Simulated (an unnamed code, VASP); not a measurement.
**SiHC: VASP beside the unnamed code**

The input INCAR:

```
PREC     = Accurate       # precision mode
ENCUT    = 910            # plane-wave cutoff, eV
EDIFF    = 1E-7           # SCF threshold, eV
ISMEAR   = 0              # smearing method
SIGMA    = 0.1            # smearing width, eV
LREAL    = F              # projectors in reciprocal space
LASPH    = T              # aspherical terms in the spheres
NELM     = 120            # most SCF steps
ALGO     = Normal         # electronic algorithm
ISIF     = 3              # what is computed and relaxed
LWAVE    = F              # write WAVECAR
LCHARG   = F              # write CHGCAR
GGA      = PE             # functional
IBRION   = 2              # ionic algorithm
NSW      = 90             # ionic steps
EDIFFG   = -0.04          # ionic threshold
GGA_COMPAT= F            
NELMIN   = 4
```

The input KPOINTS:

```
regular mesh
0
Gamma
  6 6 4
```

POSCAR

```
SiHC
1.0
    3.5156568000      0.0000000000      0.0000000000
   -1.7578284000      3.0446481000      0.0000000000
    0.0000000000      0.0000000000      3.9104681100
Si H C
1 1 1
Direct
    0.3333333300      0.6666666700      0.5000000000
    0.6666666700      0.3333333300      0.5000000000
    0.0000000000      0.0000000000      0.0000000000
```

Input for the unnamed code:

```yaml
crystal:
  lattice:
    - [3.5156568, 0.0, 0.0]
    - [-1.7578284, 3.0446481, 0.0]
    - [0.0, 0.0, 3.91046811]
  atoms:
    - { symbol: Si, position: [0.33333333, 0.66666667, 0.5] }
    - { symbol: H, position: [0.66666667, 0.33333333, 0.5] }
    - { symbol: C, position: [0.0, 0.0, 0.0] }
basis:
  ecutwfc: 420
kpoints:
  mp_grid: { grid: [6, 6, 4] }
hamiltonian:
  xc: pbe
scf:
  occupations: { method: gaussian, width: 0.1 }
  lower_state_search: "off"
output:
  forces: true
  stress: true
  eigenvalues: true
relax:
  adjacent_minimum: "off"
  f_tol: 0.04
  max_steps: 70
  cell: { stress_tol: 0.4 }
```

Change from the starting cell: species swapped into the SrAlGe type (P-6m2, No. 187).

Alike in both runs: task relaxation of cell and atoms; functional PBE; k mesh 6 × 6 × 4; occupations gaussian, width 0.1 eV; no spin polarisation.

|  | VASP | unnamed code |
| --- | --- | --- |
| version | VASP 6.6.1 | unnamed code |
| potentials or method | VASP PAW PBE potentials, release 64 (Si, H_h, C_h), cutoff 910 eV | scalar-relativistic, plane waves, PAW |
| valence electrons in the cell | 9 | 9 |

|  | VASP | unnamed code | unnamed code less VASP |
| --- | --- | --- | --- |
| gap on the k mesh at the Fermi level, each at its own relaxed structure (eV) | none | none | - |
| relaxed volume (Å³/atom) | 6.93 | 6.92 | -0.003 |
| relaxed cell length with the largest relative difference (Å) | 2.611 | 2.608 | -0.0029 |

A gap of «none» marks a metal or a gap that the smearing closes.

The k mesh is coarse, so the values compare programs but aren't converged. Noted on VASP's run: the cutoff is short for stress, so the pressure is rough; the volume moved by over 15 %.

Cost of the runs:

- unnamed code: 18 s of wall time on 1 thread of an Intel Xeon at 2.7 GHz, started by `dft run input.yaml --threads 1 --pin off --max-ram 2560MiB --backend cpu --events-out ev --progress --plain --runs-dir out`.

Each run was timed once on a host shared with other jobs, which can slow it. The unnamed code's time covers its whole relaxation, of 12 steps. The unnamed code was a development build.
